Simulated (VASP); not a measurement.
# Cd (Im-3m) in VASP: single point with PBEsol

Aim: the single point of Cd with PBEsol.

Everything below comes from runs of VASP 6.6.1. Logs are shortened: lines on timing, memory, paths and dates and some standing lists are left out, and cuts for length are marked.

## (1) The cell of the first run

It takes space group Im-3m (No. 229, cubic). Conventional cell: a = 3.569 Å, b = 3.569 Å, c = 3.569 Å, α = 90.00°, β = 90.00°, γ = 90.00°. Within 4.1 Å of Cd (site symmetry m-3m) lie 14 Cd at 3.09 to 3.57 Å.

This isn't the form of Cd at room conditions, which is hcp.

## (2) Single point, PBEsol

File INCAR:

```
PREC = Accurate
ENCUT = 500
EDIFF = 1E-6
ISMEAR = 0
SIGMA = 0.1
LREAL = False
LASPH = True
NELM = 120
ALGO = Normal
ISIF = 2
LWAVE = False
LCHARG = False
GGA = PS
NBANDS = 12
GGA_COMPAT = False
```

File KPOINTS:

```
regular mesh
0
Gamma
  8 8 8
```

File POSCAR:

```
Cd
1.0
   -1.7843220000      1.7843220000      1.7843220000
    1.7843220000     -1.7843220000      1.7843220000
    1.7843220000      1.7843220000     -1.7843220000
Cd
1
Direct
    0.0000000000      0.0000000000      0.0000000000
```

Potentials or basis: VASP PAW PBE potentials, release 64 (Cd).

Run with:

```console
> cat potpaw_PBE.64/Cd/POTCAR > POTCAR
> mpirun -np 1 vasp_std > vasp.out
```

OUTCAR:

```text
PREC = Accurate
   ENCUT = 500
   EDIFF = 1E-6
   ISMEAR = 0
   LREAL = False
   LASPH = True
   NELM = 120
   ISIF = 2
   GGA = PS

 ion  position               nearest neighbor table
   1  0.000  0.000  0.000-

  LATTYP: Found a body centered cubic cell.
 ALAT       =     3.5686440000

  Lattice vectors:

 A1 = (  -1.7843220000,   1.7843220000,   1.7843220000)
 A2 = (   1.7843220000,  -1.7843220000,   1.7843220000)
 A3 = (   1.7843220000,   1.7843220000,  -1.7843220000)

Analysis of symmetry for initial positions (statically):
=====================================================================
 Subroutine PRICEL returns:
 Original cell was already a primitive cell.

 Routine SETGRP: Setting up the symmetry group for a
 body centered cubic supercell.

 Subroutine GETGRP returns: Found 48 space group operations
 (whereof 48 operations were pure point group operations)
 out of a pool of 48 trial point group operations.

The static configuration has the point symmetry O_h .

Analysis of symmetry for dynamics (positions and initial velocities):
=====================================================================
 Subroutine PRICEL returns:
 Original cell was already a primitive cell.

 Routine SETGRP: Setting up the symmetry group for a
 body centered cubic supercell.

 Subroutine GETGRP returns: Found 48 space group operations
 (whereof 48 operations were pure point group operations)
 out of a pool of 48 trial point group operations.

The dynamic configuration has the point symmetry O_h .

 Subroutine INISYM returns: Found 48 space group operations
 (whereof 48 operations are pure point group operations),
 and found     1 'primitive' translations

----------------------------------------------------------------------------------------

                                     Primitive cell

  volume of cell :      22.7237

  direct lattice vectors                    reciprocal lattice vectors
    -1.784322000  1.784322000  1.784322000     0.000000000  0.280218481  0.280218481
     1.784322000 -1.784322000  1.784322000     0.280218481  0.000000000  0.280218481
     1.784322000  1.784322000 -1.784322000     0.280218481  0.280218481  0.000000000

  length of vectors
     3.090536361  3.090536361  3.090536361     0.396288776  0.396288776  0.396288776

  position of ions in fractional coordinates (direct lattice)
     0.000000000  0.000000000  0.000000000

  ion indices of the primitive-cell ions
   primitive index   ion index
                 1           1

----------------------------------------------------------------------------------------

 KPOINTS: regular mesh

Automatic generation of k-mesh.
 Grid dimensions read from file:
 generate k-points for:    8    8    8

 Generating k-lattice:

  Cartesian coordinates                     Fractional coordinates (reciprocal lattice)
     0.000000000  0.035027310  0.035027310     0.125000000  0.000000000  0.000000000
     0.035027310  0.000000000  0.035027310     0.000000000  0.125000000  0.000000000
     0.035027310  0.035027310  0.000000000     0.000000000  0.000000000  0.125000000

  Length of vectors
     0.049536097  0.049536097  0.049536097

  Shift w.r.t. Gamma in fractional coordinates (k-lattice)
     0.000000000  0.000000000  0.000000000

 Subroutine IBZKPT returns following result:
 ===========================================

 Found     29 irreducible k-points:

 Following reciprocal coordinates:
            Coordinates               Weight
  0.000000  0.000000  0.000000      1.000000
  0.125000  0.000000  0.000000     12.000000
  0.250000  0.000000  0.000000     12.000000
  0.375000  0.000000  0.000000     12.000000
  0.500000  0.000000  0.000000      6.000000
  0.125000  0.125000  0.000000     24.000000
[... 16 lines left out ...]
 -0.250000  0.250000  0.250000      6.000000
 -0.375000  0.375000  0.250000     24.000000
 [... further k-points ...]
   k-points           NKPTS =     29   k-points in BZ     NKDIM =     29   number of bands    NBANDS=     12
   number of dos      NEDOS =    301   number of ions     NIONS =      1
   total plane-waves  NPLWV =  13824
   dimension x,y,z NGX =    24 NGY =   24 NGZ =   24
   dimension x,y,z NGXF=    48 NGYF=   48 NGZF=   48
   ions per type =               1
   NGX,Y,Z   is equivalent  to a cutoff of  12.91, 12.91, 12.91 a.u.
   NGXF,Y,Z  is equivalent  to a cutoff of  25.82, 25.82, 25.82 a.u.
 SYSTEM =  unknown system
   PREC   = accura    normal or accurate (medium, high low for compatibility)
   ISTART =      0    job   : 0-new  1-cont  2-samecut
   ICHARG =      2    charge: 1-file 2-atom 10-const
   ISPIN  =      1    spin polarized calculation?
   LNONCOLLINEAR =      F non collinear calculations
   LSORBIT =      F    spin-orbit coupling
   LASPH  =      T    aspherical Exc in radial PAW
   ENCUT  =  500.0 eV  36.75 Ry    6.06 a.u.   5.63  5.63  5.63*2*pi/ulx,y,z
   NELM   =    120;   NELMIN=  2; NELMDL= -5     # of ELM steps
   EDIFF  = 0.1E-05   stopping-criterion for ELM
   LREAL  =      F    real-space projection
   EDIFFG = 0.1E-04   stopping-criterion for IOM
   NSW    =      0    number of steps for IOM
   IBRION =     -1    ionic relax: 0-MD 1-quasi-New 2-CG
   NFREE  =      0    steps in history (QN), initial steepest desc. (CG)
   ISIF   =      2    stress and relaxation
   ISYM   =      2    0-nonsym 1-usesym 2-fastsym
   POTIM  = 0.5000    time-step for ionic-motion
   TEBEG  =    0.0;   TEEND  =   0.0 temperature during run
   PSTRESS=    0.0 pullay stress
   NELECT =      12.0000    total number of electrons
   NUPDOWN=      -1.0000    fix difference up-down
   EMIN   =  10.00;   EMAX   =-10.00  energy-range for DOS
   EFERMI =   0.00;   METHOD = LEGACY
   ISMEAR =     0;   SIGMA  =   0.10  broadening in eV -4-tet -1-fermi 0-gaus
   EFERMI_NEDOS =   21; number of points for ismear=-14 and -15
   IALGO  =     38    algorithm
   IMIX   =      4    mixing-type and parameters
     AMIX     =   0.40;   BMIX     =  1.00
     AMIX_MAG =   1.60;   BMIX_MAG =  1.00
  volume/ion in A,a.u.               =      22.72       153.35
  Fermi-wavevector in a.u.,A,eV,Ry     =   1.323250  2.500581 23.823686  1.750992
  Thomas-Fermi vector in A             =   2.452872
   LORBIT       =      0    0 simple, 1 ext, 2 COOP (PROOUT), +10 PAW based schemes
   GGA     = PS    functional components
   LHFCALC =     F    Hartree Fock is set to
   AEXX    =    0.0000 exact exchange contribution
   IVDW    =     0    specifies the selected vdW correction
   LEPSILON=     F    determine dielectric tensor
   LRPA    =     F    only Hartree local field effects (RPA)
 non-spin polarized calculation
 Gauss-broadening in eV      SIGMA  =   0.10
  energy-cutoff  :      500.00
  volume of cell :       22.72
 maximum number of plane-waves:       603
   NGX = 11   NGY = 11   NGZ = 11

 number of electron      12.0000006 magnetization

 Free energy of the ion-electron system (eV)
  ---------------------------------------------------
  ext. energy  EPLUGINS =         0.00000000
  ---------------------------------------------------
  free energy    TOTEN  =        -1.09619457 eV

  energy without entropy =       -1.09160468  energy(sigma->0) =       -1.09389962

 E-fermi :   2.2282     XC(G=0): -10.9541

 val. band max:        2.1692281333   @ k =   0.3750   0.2500   0.0000
 cond. band min:       2.2429119831   @ k =   0.3750   0.2500   0.0000
 fundamental gap:      0.0736838498
 Fermi energy:         2.2282138772

 k-point     1 :       0.0000    0.0000    0.0000
  band No.  band energies     occupation
      1      -6.6744      2.00000
      2      -6.6744      2.00000
      3      -6.6744      2.00000
      4      -6.1516      2.00000
      5      -6.0673      2.00000
      6      -6.0673      2.00000
      7      17.7604      0.00000
      8      17.7604      0.00000
      9      17.7604      0.00000
     10      18.2431      0.00000
     11      18.2431      0.00000
     12      18.2431      0.00000

 k-point     2 :       0.1250    0.0000    0.0000
  band No.  band energies     occupation
      1      -6.7200      2.00000
      2      -6.6769      2.00000
      3      -6.5387      2.00000
      4      -6.1186      2.00000
      5      -6.0653      2.00000
      6      -5.7129      2.00000
      7      14.0862      0.00000
      8      16.2191      0.00000
      9      16.3695      0.00000
     10      17.2315      0.00000
     11      17.4350      0.00000
     12      18.4354      0.00000

 k-point     3 :       0.2500    0.0000    0.0000
  band No.  band energies     occupation
      1      -6.8287      2.00000
      2      -6.7927      2.00000
      3      -6.1944      2.00000
      4      -6.1580      2.00000
      5      -6.0584      2.00000
      6      -4.3675      2.00000
      7       9.1805      0.00000
      8      13.9236      0.00000
      9      14.1302      0.00000
     10      16.4708      0.00000
     11      16.7687      0.00000
     12      19.8977      0.00000
[... 286 lines left out ...]
 k-point    23 :      -0.2500    0.2500    0.2500
  band No.  band energies     occupation
      1      -6.5897      2.00000
      2      -6.4000      2.00000
      3      -6.3912      2.00000
      4      -6.3912      2.00000
      5      -6.2208      2.00000
      6      -2.5830      2.00000
      7      10.0168      0.00000
      8      10.0168      0.00000
      9      10.8352      0.00000
     10      12.1677      0.00000
     11      21.9114      0.00000
     12      21.9114      0.00000

 k-point    24 :      -0.3750    0.3750    0.2500
  band No.  band energies     occupation
      1      -6.7934      2.00000
      2      -6.6011      2.00000
      3      -6.3936      2.00000
      4      -6.2057      2.00000
      5      -5.8849      2.00000
      6      -0.4347      2.00000
      7       6.1886      0.00000
      8       8.5071      0.00000
      9      10.5832      0.00000
     10      13.0099      0.00000
     11      18.8334      0.00000
     12      21.5246      0.00000

 [... further k-points ...]

------------------------ aborting loop because EDIFF is reached ----------------------------------------

  FORCE on cell =-STRESS in cart. coord.  units (eV):
  Direction    XX          YY          ZZ          XY          YZ          ZX
  --------------------------------------------------------------------------------------
  -------------------------------------------------------------------------------------
  Total       -0.3976507     -0.3976507     -0.3976507     -0.0000000     -0.0000000     -0.0000000
  in kB      -28.0370690    -28.0370690    -28.0370690     -0.0000000     -0.0000000     -0.0000000
  external PRESSURE =     -28.0370690 kB  Pullay stress =       0.0000000 kB

 VOLUME and BASIS-vectors are now :
 -----------------------------------------------------------------------------
  energy-cutoff  :      500.00
  volume of cell :       22.72
      direct lattice vectors                 reciprocal lattice vectors
    -1.784322000  1.784322000  1.784322000     0.000000000  0.280218481  0.280218481
     1.784322000 -1.784322000  1.784322000     0.280218481  0.000000000  0.280218481
     1.784322000  1.784322000 -1.784322000     0.280218481  0.280218481  0.000000000

 POSITION                                       TOTAL-FORCE (eV/Angst)
 -----------------------------------------------------------------------------------
      0.00000      0.00000      0.00000         0.000000      0.000000     -0.000000
 -----------------------------------------------------------------------------------
    total drift:                                0.000000      0.000000      0.000000

  FREE ENERGIE OF THE ION-ELECTRON SYSTEM (eV)
  ---------------------------------------------------
  free  energy   TOTEN  =        -1.0961945665 eV

  energy  without entropy=       -1.0916046782  energy(sigma->0) =       -1.09389962
```

It took 6.7 s on 1 thread of Intel Xeon (Emerald Rapids), shared host; peak memory 0.13 GiB.

What came out:

```
Free energy            : -1.0962 eV
Pressure               : -2.8 GPa
Band gap on the k mesh : zero (bands 6 and 7 overlap by 4.36 eV)
```

Levels at points of the mesh, in eV from the Fermi level:
| k point | band 2 | band 3 | band 4 | band 5 | band 6 | band 7 | band 8 | band 9 | band 10 | band 11 |
| --- | --- | --- | --- | --- | --- | --- | --- | --- | --- | --- |
| (0.00, 0.00, 0.00) | -8.90 | -8.90 | -8.38 | -8.30 | -8.30 | 15.53 | 15.53 | 15.53 | 16.01 | 16.01 |
| (0.50, 0.00, 0.00) | -9.21 | -8.33 | -8.27 | -7.89 | -1.81 | -0.79 | 9.33 | 10.08 | 13.60 | 14.15 |
| (0.50, 0.50, 0.50) | -9.36 | -7.99 | -7.99 | -7.99 | 3.58 | 3.58 | 3.58 | 5.64 | 8.11 | 8.11 |

Caveat: the PAW data sets were made with another functional, which shifts forces and pressure a little.

The gap in the log of VASP goes by the Fermi energy; the results here count the filled bands.